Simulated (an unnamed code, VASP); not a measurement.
# YHf2Ge3: VASP beside the unnamed code

```
CELL_PARAMETERS angstrom
6.26244 0.00000 0.00000
-3.13122 5.42343 0.00000
0.00000 0.00000 3.43038
ATOMIC_POSITIONS crystal
Y 0.00000 0.00000 0.00000
Hf 0.33333 0.66667 0.00000
Hf 0.66667 0.33333 0.00000
Ge 0.50000 0.00000 0.50000
Ge 0.50000 0.50000 0.50000
Ge 0.00000 0.50000 0.50000
```

Change from the starting cell: species swapped into the TbB2Ru3 type (P6/mmm, No. 191).

Alike in both runs: task single point; functional PBE; k mesh 3 × 3 × 6; occupations gaussian, width 0.1 eV; no spin polarisation.

|  | VASP | unnamed code |
| --- | --- | --- |
| version | VASP 6.6.1 | unnamed code |
| potentials or method | VASP PAW PBE potentials, release 64 (Y_sv, Hf_pv, Ge_d) | scalar-relativistic, plane waves, PAW |
| plane-wave cutoff (eV) | 520 | 420 |
| valence electrons in the cell | 73 | 105 |

|  | VASP | unnamed code | unnamed code less VASP |
| --- | --- | --- | --- |
| gap on the k mesh at the Fermi level (eV) | none | none | - |
| pressure (GPa) | 24.5 | 24.4 | -0.05 |
| traceless stress, the component that is largest in VASP (GPa) | 16.39 | 16.47 | +0.073 |

A gap of «none» marks a metal or a gap that the smearing closes. VASP's potentials hold 73 valence electrons a cell and the unnamed code's 105, so a difference there can come from the potentials and not from the codes.

The k mesh is coarse, so the values compare programs but aren't converged. Spin-orbit coupling is off throughout.

Cost of the runs:

- unnamed code: 3 s of wall time on 1 thread of an Intel Xeon 6975P-C (Granite Rapids), started by `dft run input.yaml --threads 1 --pin off --max-ram 2560MiB --backend cpu --events-out ev --progress --plain --runs-dir out`.

Each time is that of a single run on a shared host, so it is rough. A time includes anything else that the run computed. The unnamed code was a development build. These times show the scale of the cost.
